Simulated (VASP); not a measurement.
Set up this calculation in VASP 6.6.1, as the native input.

- Task: single point
- Functional: PBEsol
- Potentials or basis: VASP PAW PBE potentials, release 64 (Al, La, Sc_sv)
- Cutoff: 400 eV
- k mesh: 1 × 1 × 1
- Occupations: gaussian, width 0.1 eV
- Spin: no spin polarisation
- Dipole correction: no
- Further INCAR settings: ALGO = Normal; EDIFF = 1e-06; NBANDS = 46

The structure of La3ScAl8 lies in POSCAR:

```
La3ScAl8
1.0
    6.4691315788      0.0000000000      0.0000000000
    0.0000000000      6.4691315788      0.0000000000
    0.0000000000      0.0000000000      6.4691315788
Al La Sc
8 3 1
Direct
    0.1088278993      0.1458095246     -0.1420659000
    0.8084094343      0.6302799611      0.4130849663
    0.5122652028      0.0432722687      0.8400600504
    1.0287558568      0.2801570780      0.4909315820
   -0.1308585225      0.9381361201     -0.3491244493
   -0.0059508760      0.8029386845      0.0281654497
    1.0893740395      0.4294326010      0.1183471059
    0.5410925651      0.2467859836      0.3854999654
    0.3088241406      0.8856559695      0.3837626380
    0.2423982231      0.5791228628      0.7136195861
    0.5875876775      0.5119977789      0.9463325835
    0.8155099237      1.0629701864      1.1464974718
```

These files were run (other wordings do the same):

INCAR

```
ALGO = Normal
EDIFF = 1E-6
ENCUT = 400
GGA = PS
GGA_COMPAT = False
ISIF = 2
ISMEAR = 0
LASPH = True
LCHARG = True
LELF = True
LMAXMIX = 6
LREAL = False
LVHAR = True
LWAVE = False
NBANDS = 46
NELM = 200
PREC = Accurate
SIGMA = 0.1
```

KPOINTS

```
k-points
0
Gamma
  1 1 1
```

Potentials or basis: VASP PAW PBE potentials, release 64 (Al, La, Sc_sv).

The run is started by

```console
$ cat potpaw_PBE.64/Al/POTCAR potpaw_PBE.64/La/POTCAR potpaw_PBE.64/Sc_sv/POTCAR > POTCAR
$ mpirun -np 1 vasp_gam > vasp.out
```

It gave:

```
Pressure      : 4.6 GPa
Largest force : 5.483 eV/Å
```

Caveat: the k points lie up to 0.97 Å⁻¹ apart, too coarse for converged energies, forces and pressures; the PAW data sets were made with another functional, which shifts forces and pressure a little.

Run time: 42 s on 1 thread of Intel Xeon 8481C, with other jobs on the host, peak memory 0.25 GiB.
